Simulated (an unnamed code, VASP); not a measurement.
**SiC: VASP beside the unnamed code**

POSCAR

```
SiC
1.0
    3.1230000000      0.0000000000      0.0000000000
   -1.5615000000      2.7045973360      0.0000000000
    0.0000000000      0.0000000000     28.0000000000
C Si
1 1
Direct
    0.3333333333      0.6666666667      0.5178571429
    0.6666666667      0.3333333333      0.4821428571
```

INCAR.step1

```
SYSTEM = SiC
ALGO = Normal
DIPOL = 0.5 0.5 0.500
EDIFF = 1E-5
ENCUT = 580
GGA = PE
GGA_COMPAT = .FALSE.
IDIPOL = 3
ISMEAR = 0
LASPH = .TRUE.
LCHARG = .FALSE.
LDIPOL = .TRUE.
LREAL = .FALSE.
LWAVE = .TRUE.
NBANDS = 11
NELM = 120
NELMDL = -8
PREC = Accurate
SIGMA = 0.02
```

File INCAR.step2:

```
SYSTEM = SiC
ALGO = Normal
DIPOL = 0.5 0.5 0.500
EDIFF = 1E-6
ENCUT = 580
GGA_COMPAT = .FALSE.
IDIPOL = 3
ISIF = 2
ISMEAR = 0
ISTART = 1
LASPH = .TRUE.
LCHARG = .TRUE.
LDIPOL = .TRUE.
LELF = .TRUE.
LMIXTAU = .TRUE.
LREAL = .FALSE.
LVACPOTAV = .TRUE.
LVHAR = .TRUE.
LWAVE = .FALSE.
METAGGA = R2SCAN
NBANDS = 11
NELM = 120
PREC = Accurate
SIGMA = 0.02
```

KPOINTS

```
k-points
0
G
  9 9 1
  0 0 0
```

Input for the unnamed code:

```yaml
crystal:
  lattice:
    - [3.123, 0.0, 0.0]
    - [-1.5615, 2.704597336, 0.0]
    - [0.0, 0.0, 28.0]
  atoms:
    - { symbol: C, position: [0.3333333333, 0.6666666667, 0.5178571429] }
    - { symbol: Si, position: [0.6666666667, 0.3333333333, 0.4821428571] }
  periodic: [true, true, false]
basis:
  ecutwfc: 500
kpoints:
  mp_grid: { grid: [9, 9, 1] }
hamiltonian:
  xc: r2scan
scf:
  occupations: { method: gaussian, width: 0.02 }
output:
  forces: true
  stress: true
  eigenvalues: true
```

Alike in both runs: task single point; functional r2SCAN; k mesh 9 × 9 × 1; occupations gaussian, width 0.02 eV; no spin polarisation.

|  | VASP | unnamed code |
| --- | --- | --- |
| version | VASP 6.6.1 | unnamed code |
| potentials or method | VASP PAW PBE potentials, release 64 (C, Si), cutoff 580 eV | scalar-relativistic, plane waves, PAW |
| valence electrons in the cell | 8 | 8 |

The unnamed code gave:

| Quantity | Value |
| --- | --- |
| gap on the k mesh at the Fermi level (eV) | none |
| rms of the force components (eV/Å) | 3.506 |
| work function, face that differs most (eV) | 3.69 |

Question: What did VASP give for the same quantities?

Answer: gap on the k mesh at the Fermi level (eV): none; rms of the force components (eV/Å): 3.505; work function, face that differs most (eV): 3.71.

VASP's potentials were made for PBE, not for r2SCAN. Atom by atom the forces differ by 0.002 eV/Å (rms over components). A gap of «none» marks a metal or a gap that the smearing closes. The functional is the same, so the differences come from potentials, cutoffs and numerics.

How long it took:

- unnamed code: 11 s of wall time on 1 thread of an Arm Neoverse V1, started by `dft run input.yaml --threads 1 --pin off --max-ram 3072MiB --backend cpu --events-out ev --progress --plain --runs-dir out`.

Each time is that of a single run on a host shared with other jobs, which can slow it. A time includes anything else that the run computed. The unnamed code was a development build. These times show the scale of the cost.
